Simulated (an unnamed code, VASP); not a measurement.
## Al3Cu2 in VASP and in the unnamed code

The input INCAR:

```
PREC     = Accurate       # precision mode
ENCUT    = 520            # plane-wave cutoff, eV
EDIFF    = 1E-6           # SCF threshold, eV
ISMEAR   = 0              # smearing method
SIGMA    = 0.1            # smearing width, eV
LREAL    = F              # projectors in reciprocal space
LASPH    = T              # aspherical terms in the spheres
NELM     = 60             # most SCF steps
ALGO     = Fast           # electronic algorithm
ISIF     = 2              # what is computed and relaxed
LWAVE    = F              # write WAVECAR
LCHARG   = T              # write CHGCAR
GGA      = PE             # functional
LELF     = T              # ELF
LVHAR    = T            
NBANDS   = 42             # bands
```

KPOINTS

```
Automatic mesh
0
Gamma
  6 6 1
```

Contents of POSCAR:

```
Al3Cu2
1.0
    2.7405565400      0.0000000000      0.0000000000
   -1.3702782700      2.3733915900      0.0000000000
    0.0000000000      0.0000000000     22.2657585700
Al Cu
6 4
Direct
    0.3333333300      0.6666666700      0.7500000000
    0.3333333300      0.6666666700      0.1500000000
    0.3333333300      0.6666666700      0.3500000000
    0.6666666700      0.3333333300      0.8500000000
    0.6666666700      0.3333333300      0.2500000000
    0.6666666700      0.3333333300      0.6500000000
    0.3333333300      0.6666666700      0.9500000000
    0.3333333300      0.6666666700      0.5500000000
    0.6666666700      0.3333333300      0.0500000000
    0.6666666700      0.3333333300      0.4500000000
```

Input for the unnamed code:

```yaml
crystal:
  lattice:
    - [2.74055654, 0.0, 0.0]
    - [-1.37027827, 2.37339159, 0.0]
    - [0.0, 0.0, 22.26575857]
  atoms:
    - { symbol: Al, position: [0.33333333, 0.66666667, 0.75] }
    - { symbol: Al, position: [0.33333333, 0.66666667, 0.15] }
    - { symbol: Al, position: [0.33333333, 0.66666667, 0.35] }
    - { symbol: Al, position: [0.66666667, 0.33333333, 0.85] }
    - { symbol: Al, position: [0.66666667, 0.33333333, 0.25] }
    - { symbol: Al, position: [0.66666667, 0.33333333, 0.65] }
    - { symbol: Cu, position: [0.33333333, 0.66666667, 0.95] }
    - { symbol: Cu, position: [0.33333333, 0.66666667, 0.55] }
    - { symbol: Cu, position: [0.66666667, 0.33333333, 0.05] }
    - { symbol: Cu, position: [0.66666667, 0.33333333, 0.45] }
basis:
  ecutwfc: 420
kpoints:
  mp_grid: { grid: [6, 6, 1] }
hamiltonian:
  xc: pbe
scf:
  occupations: { method: gaussian, width: 0.1 }
  lower_state_search: "off"
output:
  forces: true
  stress: true
  eigenvalues: true
```

Alike in both runs: task single point; functional PBE; k mesh 6 × 6 × 1; occupations gaussian, width 0.1 eV; no spin polarisation.

|  | VASP | unnamed code |
| --- | --- | --- |
| version | VASP 6.6.1 | unnamed code |
| potentials or method | VASP PAW PBE potentials, release 64 (Al, Cu), cutoff 520 eV | scalar-relativistic, plane waves, PAW |
| valence electrons in the cell | 62 | 94 |

```csv
,VASP,unnamed code,unnamed code less VASP
gap on the k mesh at the Fermi level (eV),none,none,-
pressure (GPa),-2.1,0.8,+2.82
"traceless stress, the component that is largest in VASP (GPa)",-5.21,-5.19,+0.020
rms of the force components (eV/Å),0.354,0.363,+0.0098
```

Atom by atom the forces differ by 0.010 eV/Å (rms over components). A gap of «none» marks a metal or a gap that the smearing closes. VASP's potentials hold 62 valence electrons a cell and the unnamed code's 94, so a difference there can come from the potentials and not from the codes.

The k mesh is coarse, so the values compare programs but aren't converged.

How long it took:

- unnamed code: 4 s of wall time on 1 thread of an Arm Neoverse V2, started by `dft run input.yaml --threads 1 --pin off --max-ram 2560MiB --backend cpu --events-out ev --progress --plain --runs-dir out`.

Each time is that of a single run on a shared host, so it is rough. A run may also have computed things that aren't shown. The unnamed code was a development build.
